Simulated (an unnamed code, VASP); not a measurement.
# Two plane-wave programs on TiO2

```xyz
6
Lattice="-1.9182 1.9182 4.8990 1.9182 -1.9182 4.8990 1.9182 1.9182 -4.8990" Properties=species:S:1:pos:R:3 pbc="T T T"
Ti    0.0000    1.9182    2.4495
Ti    0.0000    0.0000    0.0000
O     0.0000    1.9182    0.4269
O     0.0000    0.0000    7.7754
O     0.0000    0.0000    2.0227
O     0.0000    1.9182    4.4722
```

Alike in both runs: task single point; functional PBE; k mesh 8 × 8 × 8; no spin polarisation.

|  | VASP | unnamed code |
| --- | --- | --- |
| version | VASP 6.6.1 | unnamed code |
| potentials or method | VASP PAW PBE potentials, release 64 (Ti_sv, O) | plane waves, PAW |
| plane-wave cutoff (eV) | 520 | 420 |
| occupations | gaussian, width 0.01 eV | fixed |
| valence electrons in the cell | 48 | 48 |

|  | VASP | unnamed code | unnamed code less VASP |
| --- | --- | --- | --- |
| gap on the k mesh at the Fermi level (eV) | 2.06 | 2.09 | +0.022 |
| pressure (GPa) | -5.1 | -5.7 | -0.60 |
| traceless stress, the component that is largest in VASP (GPa) | -0.15 | -0.18 | -0.030 |
| rms of the force components (eV/Å) | 0.062 | 0.070 | +0.0080 |

Atom by atom the forces differ by 0.008 eV/Å (rms over components).

Time and hardware:

|  | VASP | unnamed code |
| --- | --- | --- |
| wall time | not given | 3.3 s |
| run on | 1 core | 2 threads |
| processor | Intel Xeon 6975P-C (Granite Rapids) | Arm Neoverse V1 |
| launch command | `mpirun -np 1 vasp_std > vasp.out` | `dft run input.yaml --threads 2 --pin off --max-ram 3686MiB --backend cpu --events-out ev --progress --plain --runs-dir out` |

Each time is that of a single run on a shared host, so it is rough. A run may also have computed things that aren't shown. The unnamed code was a development build.
